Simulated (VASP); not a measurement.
Set up this calculation in VASP 6.6.1, as the native input.

- Task: single point
- Functional: r2SCAN
- Potentials or basis: VASP PAW PBE potentials, release 64 (Fe, Pt)
- Cutoff: 520 eV
- k mesh: 18 × 18 × 18
- Occupations: gaussian, width 0.1 eV
- Spin: no spin polarisation
- Dipole correction: no
- Further INCAR settings: ALGO = Normal; EDIFF = 1e-06; NBANDS = 16

The system is FePt.

```
CELL_PARAMETERS angstrom
-1.88293 -1.88293 -3.81393
-1.88293 -3.81393 -1.88293
-3.81393 -1.88293 -1.88293
ATOMIC_POSITIONS crystal
Fe 0.00000 0.00000 0.00000
Pt 0.50000 0.50000 0.50000
```

These files were run (other wordings do the same):

POSCAR

```
FePt
1.0
   -1.8829287838     -1.8829287838     -3.8139328512
   -1.8829287838     -3.8139328512     -1.8829287838
   -3.8139328512     -1.8829287838     -1.8829287838
Fe Pt
1 1
Direct
    0.0000000000      0.0000000000      0.0000000000
    0.5000000000      0.5000000000      0.5000000000
```

INCAR.step1

```
ALGO = Normal ; EDIFF = 1E-4
ENCUT = 520 ; GGA = PE
ISMEAR = 0 ; LASPH = T
LCHARG = F ; LREAL = F
LWAVE = T ; NBANDS = 16
NELM = 60 ; PREC = Accurate
SIGMA = 0.1
```

INCAR.step2

```
ALGO = Normal ; EDIFF = 1E-6
ENCUT = 520 ; ISIF = 2
ISMEAR = 0 ; ISTART = 1
LASPH = T ; LCHARG = F
LMIXTAU = T ; LREAL = F
LWAVE = F ; METAGGA = R2SCAN
NBANDS = 16 ; NELM = 60
PREC = Accurate ; SIGMA = 0.1
```

KPOINTS

```
k-points
0
Gamma
  18 18 18
```

Potentials or basis: VASP PAW PBE potentials, release 64 (Fe, Pt).

Command:

```bash
$ cat potpaw_PBE.64/Fe/POTCAR potpaw_PBE.64/Pt/POTCAR > POTCAR
$ cp INCAR.step1 INCAR
$ mpirun -np 1 vasp_std > vasp.out
$ cp INCAR.step2 INCAR
$ mpirun -np 1 vasp_std > vasp.out
```

It gave:

The pressure is -20.5 GPa. The band gap on the k mesh is zero (bands 9 and 10 overlap by 1.56 eV).

Caveat: the cell stands under tension; the PAW data sets were made with another functional, which shifts forces and pressure a little; spin-orbit coupling is left out, which moves the levels of the heavy elements; the run has no spin polarisation.

Run time: 28 min on 1 thread of AMD EPYC 9R45 96-Core Processor (Zen 5) (shared host), peak memory 0.43 GiB.
